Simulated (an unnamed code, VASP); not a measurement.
Two plane-wave programs on KNbO3

File INCAR:

```
SYSTEM = KNbO3
  ALGO = Normal
  EDIFF = 1E-6
  ENCUT = 600
  GGA = LIBXC
  GGA_COMPAT = .False.
  ISIF = 2
  ISMEAR = 0
  LASPH = .True.
  LCHARG = .True.
  LELF = .True.
  LIBXC1 = GGA_X_B88
  LIBXC2 = LDA_C_PW
  LREAL = .False.
  LVHAR = .True.
  LWAVE = .False.
  NBANDS = 28
  NELM = 120
  PREC = Accurate
  SIGMA = 0.01
```

The input KPOINTS:

```
k-points
0
Gamma
  3 3 3
  0 0 0
```

File POSCAR:

```
KNbO3
1.0
    3.9960000000      0.0000000000      0.0000000000
    0.0000000000      3.9960000000      0.0000000000
    0.0000000000      0.0000000000      4.0630000000
K Nb O
1 1 3
Direct
    0.0000000000      0.0000000000      0.0180000000
    0.5000000000      0.5000000000      0.5000000000
    0.5000000000      0.5000000000      0.0440000000
    0.5000000000      0.0000000000      0.5400000000
    0.0000000000      0.5000000000      0.5400000000
```

Input for the unnamed code:

```yaml
crystal:
  lattice:
    - [3.996, 0.0, 0.0]
    - [0.0, 3.996, 0.0]
    - [0.0, 0.0, 4.063]
  atoms:
    - { symbol: K, position: [0.0, 0.0, 0.018] }
    - { symbol: Nb, position: [0.5, 0.5, 0.5] }
    - { symbol: O, position: [0.5, 0.5, 0.044] }
    - { symbol: O, position: [0.5, 0.0, 0.54] }
    - { symbol: O, position: [0.0, 0.5, 0.54] }
basis:
  ecutwfc: 544.22772491976
  ecutrho_ratio: 8
kpoints:
  mp_grid:
    grid: [3, 3, 3]
  band_path:
    path:
      - [0.0, 0.0, 0.0]
      - [0.0, 0.5, 0.0]
      - [0.5, 0.5, 0.0]
      - [0.0, 0.0, 0.0]
      - [0.0, 0.0, 0.5]
      - [0.0, 0.5, 0.5]
      - [0.5, 0.5, 0.5]
      - [0.0, 0.0, 0.5]
    npoints: 10
hamiltonian:
  xc:
    exchange: b88
    correlation: lda
scf:
  n_extra_bands: 8
  occupations:
    method: fixed
```

Alike in both runs: task single point; functional b88 exchange, lda correlation; k mesh 3 × 3 × 3; no spin polarisation.

```csv
,VASP,unnamed code
version,VASP 6.6.1,unnamed code
potentials or method,"VASP PAW PBE potentials, release 64 (K_sv, Nb_sv, O), cutoff 600 eV","plane waves, PAW"
occupations,"gaussian, width 0.01 eV",fixed
valence electrons in the cell,40,40
```

|  | VASP | unnamed code | unnamed code less VASP |
| --- | --- | --- | --- |
| gap on the k mesh at the Fermi level (eV) | 2.01 | 2.03 | +0.021 |

VASP's potentials were made for PBE, not for b88 exchange, lda correlation.

The k mesh is coarse, so the values compare programs but aren't converged.

Run times:

|  | unnamed code | VASP |
| --- | --- | --- |
| wall time | 10 s | not given |
| run on | 1 thread | 1 core |
| processor | Arm Neoverse V1 | Intel Xeon 8259CL |
| launch command | not recorded | `mpirun -np 1 vasp_std > vasp.out` |

Each run was timed once on a host shared with other jobs, which can slow it. A time includes anything else that the run computed. The unnamed code was a development build. These times show the scale of the cost.
